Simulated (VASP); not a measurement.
Write the native input for VASP 6.6.1 that does the following.

* Task: single point
* Functional: revPBE
* Potentials or basis: VASP PAW PBE potentials, release 64 (Mn_pv)
* Cutoff: 520 eV
* k mesh: 16 × 16 × 9
* Occupations: fermi-dirac, width 0.1 eV
* Spin: no spin polarisation
* Dipole correction: no
* Further INCAR settings: ALGO = Normal; EDIFF = 1e-06; NBANDS = 20

The structure of Mn lies in POSCAR:

```
Mn
1.0
    2.4616306435      0.0000000000      0.0000000000
   -1.2308153217      2.1318346720      0.0000000000
    0.0000000000      0.0000000000      3.9794872100
Mn
2
Direct
    0.3333333333      0.6666666667      0.2500000000
    0.6666666667      0.3333333333      0.7500000000
```

This cell differs from its parent crystal: volume scaled by 0.96.

One way to write it, as run:

INCAR

```
SYSTEM = Mn
PREC = Accurate
ENCUT = 520
EDIFF = 1E-6
ISMEAR = -1
SIGMA = 0.1
LREAL = .FALSE.
LASPH = .TRUE.
NELM = 100
ALGO = Normal
ISIF = 2
LWAVE = .FALSE.
LCHARG = .FALSE.
GGA = RE
NBANDS = 20
```

KPOINTS

```
regular mesh
0
G
  16 16 9
  0 0 0
```

Potentials or basis: VASP PAW PBE potentials, release 64 (Mn_pv).

Launch:

```console
$ cat potpaw_PBE.64/Mn_pv/POTCAR > POTCAR
$ mpirun -np 1 vasp_std > vasp.out
```

It gave:

```yaml
Pressure: 12.0 GPa
Band_gap_on_the_k_mesh: zero (band 13 reaches 11.89 eV, above the bottom of band 14 at 9.86 eV)
```

Caveat: the PAW data sets were made with another functional, which shifts forces and pressure a little; the run has no spin polarisation.

Run time: 28 s on 1 thread of AMD EPYC 9R45 96-Core Processor (Zen 5) (shared host), peak memory 0.13 GiB.
